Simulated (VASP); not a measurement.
# CdS: single point with r2SCAN

CdS:

```
Cd S
1.0
     0.00000    2.93921    2.93921
     2.93921    0.00000    2.93921
     2.93921    2.93921    0.00000
Cd S
1 1
Cartesian
  0.0000 0.0000 0.0000
  1.4696 1.4696 1.4696
```

```
Program             : VASP 6.6.1
Task                : single point
Functional          : r2SCAN
Potentials or basis : VASP PAW PBE potentials, release 64 (Cd_sv_GW, S)
Cutoff              : 700 eV
k mesh              : 6 × 6 × 6
Occupations         : gaussian, width 0.01 eV
Spin                : no spin polarisation
```

```json
{
  "Pressure": "-0.1 GPa",
  "Band gap on the k mesh": "1.54 eV"
}
```

Levels at points of the mesh, in eV from the valence-band top:
```
           k point  band 9  band 10  band 11  band 12  band 13  band 14  band 15  band 16  band 17  band 18
(0.00, 0.00, 0.00)   -7.44    -7.44     0.00     0.00     0.00     1.54     7.09     7.09     7.09    11.83
(0.50, 0.00, 0.00)   -7.41    -7.07    -4.30    -0.73    -0.73     3.45     7.49     7.49     7.81    11.45
(0.50, 0.50, 0.00)   -7.36    -7.01    -3.86    -1.83    -1.83     3.89     4.74     9.65    11.42    11.42
```

Run time: 2.4 min on 1 thread of AMD EPYC 7R43 64-Core Processor (Zen 3), on a shared host, peak memory 0.19 GiB.

Caveat: the structure was generated, so it needn't be the stable form of CdS; the PAW data sets were made with another functional, which shifts forces and pressure a little.
